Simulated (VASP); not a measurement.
A run of VASP 6.6.1 is set up as follows.

Contents of INCAR:

```
ALGO = Normal ; EDIFF = 1E-6
ENCUT = 500 ; GGA = PS
GGA_COMPAT = False ; ISIF = 2
ISMEAR = 0 ; LASPH = True
LCHARG = True ; LELF = True
LREAL = False ; LVHAR = True
LWAVE = False ; NBANDS = 14
NELM = 120 ; PREC = Accurate
SIGMA = 0.15
```

Contents of KPOINTS:

```
k-points
0
Gamma
  22 22 7
```

POSCAR

```
Al
1.0
   -1.6064390039      1.6064390039     -1.6064390039
   -1.6064390039     -1.6064390039      1.6064390039
   -0.6425756016      7.0683316171      5.7831804139
Al
4
Direct
   -0.3500000000      0.0000000000      0.8750000000
    0.4500000000      0.5000000000      0.1250000000
   -0.1500000000      0.0000000000      0.3750000000
    0.2500000000      0.5000000000      0.6250000000
```

Potentials or basis: VASP PAW PBE potentials, release 64 (Al).

Command:

```sh
$ cat potpaw_PBE.64/Al/POTCAR > POTCAR
$ mpirun -np 1 vasp_std > vasp.out
```

Q: Predict the band gap on the k mesh.

A: Zero (bands 6 and 7 overlap by 6.77 eV).

Q: Estimate the largest force.

A: 0.428 eV/Å.

Forces on the atoms (eV/Å):
```
Al  -0.160 -0.330 -0.222
Al   0.160  0.330  0.222
Al  -0.005 -0.014 -0.029
Al   0.005  0.014  0.029
```

Caveat: the cell differs from its parent crystal (the part above a cut slid along it); the PAW data sets were made with another functional, which shifts forces and pressure a little.

Time and hardware: the PBEsol single point behind this (4 atoms in its input) took 18 min on one MPI rank of virtual AMD Turin. The host was shared, so the time is rough.
